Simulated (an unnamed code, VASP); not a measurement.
TeP2 in VASP and in the unnamed code

```xyz
6
Lattice="5.5711 -2.4173 0.0000 5.5711 2.4173 0.0000 0.0000 0.0000 4.7913" Properties=species:S:1:pos:R:3 pbc="T T T"
Te    5.5711   -1.2093    3.5935
Te    5.5711    1.2093    1.1978
P     8.4297    1.2087    3.5935
P     2.7124    1.2087    3.5935
P     8.4297   -1.2087    1.1978
P     2.7124   -1.2087    1.1978
```

Change from the starting cell: species swapped into the AlAg2 type (Cmcm, No. 63).

Alike in both runs: functional PBE; k mesh 4 × 4 × 4; occupations gaussian, width 0.1 eV; no spin polarisation.

The unnamed code relaxed the structure, and its values are those at the end. VASP's run is a single point on that final structure, the one shown.

```csv
,VASP,unnamed code
version,VASP 6.6.1,unnamed code
potentials or method,"VASP PAW PBE potentials, release 64 (Te, P)","scalar-relativistic, plane waves, PAW"
plane-wave cutoff (eV),520,420
valence electrons in the cell,32,52
```

VASP gave:

```
gap on the k mesh at the Fermi level (eV) : none
pressure (GPa)                            : -0.1
```

Problem. Estimate the unnamed code's values.

Solution. gap on the k mesh at the Fermi level (eV): none; pressure (GPa): 0.0.

A gap of «none» marks a metal or a gap that the smearing closes. VASP's potentials hold 32 valence electrons a cell and the unnamed code's 52, so a difference there can come from the potentials and not from the codes.

Neither program's run includes spin-orbit coupling.

How long it took:

- unnamed code: 72 s of wall time on 1 thread of an Arm Neoverse V2, started by `dft run input.yaml --threads 1 --pin off --max-ram 2560MiB --backend cpu --events-out ev --progress --plain --runs-dir out`.

Each time is that of a single run on a host shared with other jobs, which can slow it. The unnamed code's time covers its whole relaxation, of 16 steps. The unnamed code was a development build.
